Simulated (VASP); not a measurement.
Rh: single point with LDA

Crystal: Rh.

```
Rh
1.0
     0.00000    1.69417    2.39556
     1.69417    0.00000    2.39556
     1.69417    1.69417    0.00000
Rh
1
Direct
  0.00000 0.00000 0.00000
```

```
Program                : VASP 6.6.1
Task                   : single point
Functional             : LDA
Potentials or basis    : VASP PAW LDA potentials, release 64 (Rh_pv)
Cutoff                 : 500 eV
k mesh                 : 24 × 24 × 24
Occupations            : fermi-dirac, width 0.15 eV
Spin                   : no spin polarisation
Dipole correction      : no
Further INCAR settings : ALGO = Normal; EDIFF = 1e-06; NBANDS = 14
```

| Item | Value |
| --- | --- |
| Pressure | 13.7 GPa |
| Band gap on the k mesh | zero (an odd number of electrons rules out a gap without spin polarisation) |

Stress tensor (GPa, compression positive):
```
 36.58   0.00   0.00
  0.00  36.58   0.00
  0.00   0.00 -32.08
```

Levels at points of the mesh, in eV from the Fermi level:
| k point | band 4 | band 5 | band 6 | band 7 | band 8 | band 9 | band 10 | band 11 |
| --- | --- | --- | --- | --- | --- | --- | --- | --- |
| (0.00, 0.00, 0.00) | -7.95 | -5.64 | -3.79 | -1.11 | -1.11 | 1.08 | 15.66 | 17.82 |
| (0.50, 0.00, 0.00) | -6.06 | -4.72 | -1.61 | 0.43 | 0.73 | 1.10 | 9.52 | 13.07 |
| (0.50, 0.50, 0.00) | -6.41 | -6.38 | -0.50 | 0.83 | 0.83 | 1.34 | 6.48 | 18.01 |
| (0.50, 0.00, 0.50) | -6.83 | -5.32 | -1.25 | 0.03 | 3.18 | 6.12 | 11.01 | 13.72 |

Run time: 100 s on 1 thread of Intel Xeon 8481C, with other jobs on the host, peak memory 0.28 GiB.

Caveat: the stress differs along the axes, from -32 to 37 GPa.
